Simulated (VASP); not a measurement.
Input of a VASP 6.6.1 run:

Contents of INCAR:

```
ALGO = Normal
EDIFF = 1E-6
ENCUT = 400
GGA = PE
GGA_COMPAT = F
ISIF = 2
ISMEAR = 0
LASPH = T
LCHARG = F
LREAL = F
LWAVE = F
NBANDS = 19
NELM = 120
NELMDL = -8
PREC = Accurate
SIGMA = 0.02
```

File KPOINTS:

```
k-points
0
Gamma
  11 11 1
```

Contents of POSCAR:

```
TiS2
1.0
    3.4120000000      0.0000000000      0.0000000000
   -1.7060000000      2.9548786777      0.0000000000
    0.0000000000      0.0000000000     17.8475000000
Ti S
1 2
Direct
    0.0000000000      0.0000000000      0.5000000000
    0.6666666700      0.3333333300      0.4202269200
    0.3333333300      0.6666666700      0.5797730800
```

Potentials or basis: VASP PAW PBE potentials, release 64 (Ti_sv, S).

Run with:

```bash
$ cat potpaw_PBE.64/Ti_sv/POTCAR potpaw_PBE.64/S/POTCAR > POTCAR
$ mpirun -np 1 vasp_std > vasp.out
```

Q: Predict the band gap on the k mesh.

A: 0.04 eV (least direct gap 0.41 eV).

Q: Estimate the largest force.

A: 0.038 eV/Å.

Forces on the atoms (eV/Å):
```
Ti   0.000  0.000  0.000
S    0.000  0.000  0.038
S    0.000  0.000 -0.038
```

Caveat: there is no dipole correction, which matters where the two faces differ.

Run time: the PBE single point behind this (3 atoms in its input) took 2.1 min of wall time on one MPI rank of Intel Xeon (Emerald Rapids). The host was shared with other jobs, which can slow a run.
